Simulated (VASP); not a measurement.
# B (P6_3/mmc) in VASP: a series of runs, part 2 of 2

VASP 6.6.1. The steps go on from the part before.

### Step 3. Single point, LDA

The input, INCAR:

```
ALGO = Normal
EDIFF = 1E-6
ENCUT = 500
GGA = CA
GGA_COMPAT = False
ISIF = 2
ISMEAR = -1
LASPH = True
LCHARG = True
LELF = True
LREAL = False
LVHAR = True
LWAVE = False
NBANDS = 10
NELM = 120
PREC = Accurate
SIGMA = 0.08
```

The input, KPOINTS:

```
k-points
0
Gamma
  24 24 13
```

The input, POSCAR:

```
B
1.0
    1.6511235614      0.0000000000      0.0000000000
   -0.8255617807      1.4299149489      0.0000000000
    0.0000000000      0.0000000000      2.9890151282
B
2
Direct
    0.3333333333      0.6666666667      0.2500000000
    0.6666666667      0.3333333333      0.7500000000
```

Potentials or basis: VASP PAW LDA potentials, release 64 (B).

On the command line:

```
> cat potpaw_LDA.64/B/POTCAR > POTCAR
> mpirun -np 1 vasp_std > vasp.out
```

OUTCAR:

```text
EDIFF = 1E-6
   ENCUT = 500
   GGA = CA
   ISIF = 2
   ISMEAR = -1
   LASPH = True
   LREAL = False
   NELM = 120
   PREC = Accurate

 ion  position               nearest neighbor table
   1  0.333  0.667  0.250-   2 1.77   2 1.77   2 1.77   2 1.77   2 1.77   2 1.77
   2  0.667  0.333  0.750-   1 1.77   1 1.77   1 1.77   1 1.77   1 1.77   1 1.77

  LATTYP: Found a hexagonal cell.
 ALAT       =     1.6511235614
 C/A-ratio  =     1.8102916087

  Lattice vectors:

 A1 = (   1.6511235614,   0.0000000000,   0.0000000000)
 A2 = (  -0.8255617807,   1.4299149489,   0.0000000000)
 A3 = (   0.0000000000,   0.0000000000,   2.9890151282)

Analysis of symmetry for initial positions (statically):
=====================================================================
 Subroutine PRICEL returns:
 Original cell was already a primitive cell.

 Routine SETGRP: Setting up the symmetry group for a
 hexagonal supercell.

 Subroutine GETGRP returns: Found 24 space group operations
 (whereof 12 operations were pure point group operations)
 out of a pool of 24 trial point group operations.

The static configuration has the point symmetry D_3d.
[... 172 lines left out ...]
      1      -7.4739      2.00000
      2       1.6743      2.00000
      3       9.8013      2.00000
      4      38.1456      0.00000
      5      41.4508      0.00000
      6      41.4508      0.00000
      7      44.7783      0.00000
      8      44.7783      0.00000
      9      54.8207      0.00000
     10      63.6766      0.00000
[... 287 lines left out ...]
 k-point    24 :       0.4583    0.0417    0.0000
  band No.  band energies     occupation
      1       3.1971      2.00000
      2       6.9982      2.00000
      3      16.6827      2.00000
      4      20.3862      0.00000
      5      22.2458      0.00000
      6      26.2649      0.00000
      7      30.7900      0.00000
      8      38.2865      0.00000
      9      47.4214      0.00000
     10      49.0861      0.00000

 [... further k-points ...]

------------------------ aborting loop because EDIFF is reached ----------------------------------------

  FORCE on cell =-STRESS in cart. coord.  units (eV):
  Direction    XX          YY          ZZ          XY          YZ          ZX
  --------------------------------------------------------------------------------------
  -------------------------------------------------------------------------------------
  Total       14.5837496     14.5837496     14.5611670      0.0000000      0.0000000     -0.0000000
  in kB     3311.0206278   3311.0206275   3305.8936026      0.0000000      0.0000000     -0.0000000
  external PRESSURE =    3309.3116193 kB  Pullay stress =       0.0000000 kB

 VOLUME and BASIS-vectors are now :
 -----------------------------------------------------------------------------
  energy-cutoff  :      500.00
  volume of cell :        7.06
      direct lattice vectors                 reciprocal lattice vectors
     1.651123561  0.000000000  0.000000000     0.605648192  0.349671147  0.000000000
    -0.825561781  1.429914949  0.000000000     0.000000000  0.699342294  0.000000000
     0.000000000  0.000000000  2.989015128     0.000000000  0.000000000  0.334558360

 POSITION                                       TOTAL-FORCE (eV/Angst)
 -----------------------------------------------------------------------------------
     -0.00000      0.95328      0.74725         0.000000      0.000000      0.000000
      0.82556      0.47664      2.24176        -0.000000      0.000000      0.000000
 -----------------------------------------------------------------------------------
    total drift:                               -0.000000      0.000000     -0.000000

  FREE ENERGIE OF THE ION-ELECTRON SYSTEM (eV)
  ---------------------------------------------------
  free  energy   TOTEN  =        -8.7551811718 eV

  energy  without entropy=       -8.7495927921  energy(sigma->0) =       -8.75238698
```

Run time: 11 s. Hardware: 1 thread of Intel Xeon 8481C, shared host; peak memory 0.13 GiB.

Results:

- Free energy: -8.7552 eV
- Pressure: 330.9 GPa
- Band gap on the k mesh: zero (bands 3 and 4 overlap by 10.74 eV)

Caveat: the cell stands under pressure.

### Step 4. Single point, LDA

The input, INCAR:

```
PREC = Accurate
ENCUT = 500
EDIFF = 1E-6
ISMEAR = -1
SIGMA = 0.08
LREAL = False
LASPH = True
NELM = 120
ALGO = Normal
ISIF = 2
LWAVE = False
LCHARG = False
NBANDS = 14
GGA_COMPAT = False
```

The input, KPOINTS:

```
regular mesh
0
Gamma
  16 16 6
```

The input, POSCAR:

```
B
1.0
    2.5130372125      0.0000000000      0.0000000000
   -1.2565186063      2.1763540667      0.0000000000
    0.0000000000      0.0000000000      2.8898465875
B
4
Direct
    0.0000000000      0.0000000000      0.2500000000
    0.0000000000      0.0000000000      0.7500000000
    0.3333333333      0.6666666667      0.2500000000
    0.6666666667      0.3333333333      0.7500000000
```

On the command line:

```
> cat potpaw_LDA.64/B/POTCAR > POTCAR
> mpirun -np 1 vasp_std > vasp.out
```

It took 15 s on 1 thread of Intel Xeon 8481C, shared host; peak memory 0.13 GiB.

The run converged. Its results:

```
Free energy            : -16.9811 eV
Pressure               : 331.4 GPa
Band gap on the k mesh : zero (bands 6 and 7 overlap by 2.07 eV)
```

Stress tensor (GPa, compression positive):
```
331.67   0.00   0.00
  0.00 331.67   0.00
  0.00   0.00 331.00
```

Levels at points of the mesh, in eV from the Fermi level:
```tsv
k point	band 3	band 4	band 5	band 6	band 7	band 8	band 9	band 10
(0.00, 0.00, 0.00)	-4.83	-4.83	-4.01	-1.09	-1.09	7.52	9.80	9.80
(0.50, 0.00, 0.00)	-10.01	-8.82	-3.25	-1.87	-0.20	1.24	2.15	6.40
(0.00, 0.00, 0.50)	-1.91	-1.91	-1.91	-1.91	6.56	6.56	6.72	6.72
(0.50, 0.00, 0.50)	-12.93	-12.93	-6.08	-6.08	3.07	3.07	9.15	9.15
```

Caveat: the k points lie up to 0.36 Å⁻¹ apart, too coarse for converged energies and pressures of a metal.
